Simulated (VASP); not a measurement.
# RaS: relaxation of shape and atoms at fixed volume with PBEsol

RaS:

```
Ra S
1.0
     4.41367    0.00000    0.00000
    -2.20684    3.82235    0.00000
     0.00000    0.00000    4.02314
Ra S
1 1
Direct
  0.00000 0.00000 0.00000
  0.66667 0.33333 0.50000
```

| Quantity | Value |
| --- | --- |
| Program | VASP 6.6.1 |
| Task | relaxation of shape and atoms at fixed volume |
| Functional | PBEsol |
| Potentials or basis | VASP PAW PBE potentials, release 64 (Ra_sv, S) |
| Cutoff | 600 eV |
| k mesh | 6 × 6 × 6 |
| Occupations | gaussian, width 0.05 eV |
| Spin | no spin polarisation |
| Dipole correction | no |
| Further INCAR settings | ALGO = Fast; EDIFF = 1e-06; IBRION = 2; EDIFFG = -0.01; NSW = 60; ISIF = 4 |

```json
{
  "Pressure after relaxing": "0.0 GPa",
  "Band gap on the k mesh": "1.90 eV"
}
```

Final structure:
```cif
data_structure
_symmetry_space_group_name_H-M 'P 1'
_symmetry_Int_Tables_number 1
_cell_length_a 4.4137
_cell_length_b 4.4137
_cell_length_c 4.0231
_cell_angle_alpha 90.000
_cell_angle_beta 90.000
_cell_angle_gamma 120.000
_cell_volume 67.87
loop_
_atom_site_label
_atom_site_type_symbol
_atom_site_fract_x
_atom_site_fract_y
_atom_site_fract_z
_atom_site_occupancy
Ra1 Ra 0.00000 0.00000 0.00000 1
S1 S 0.66667 0.33333 0.50000 1
```

Levels at points of the mesh, in eV from the valence-band top:
| k point | band 6 | band 7 | band 8 | band 9 | band 10 | band 11 |
| --- | --- | --- | --- | --- | --- | --- |
| (0.00, 0.00, 0.00) | -0.82 | -0.82 | 0.00 | 1.90 | 2.47 | 5.76 |
| (0.50, 0.00, 0.00) | -2.07 | -0.74 | -0.38 | 2.24 | 5.51 | 6.13 |
| (0.00, 0.00, 0.50) | -2.62 | -0.79 | -0.79 | 4.24 | 4.24 | 4.50 |
| (0.50, 0.00, 0.50) | -1.52 | -1.31 | -1.09 | 3.75 | 4.96 | 7.66 |

Run time: 16 s on 1 thread of Intel(R) Xeon(R) 6975P-C (Granite Rapids) (shared host), peak memory 0.22 GiB.

Caveat: the PAW data sets were made with another functional, which shifts forces and pressure a little; spin-orbit coupling is left out, which moves the levels of the heavy elements. A k mesh can miss the band edges.
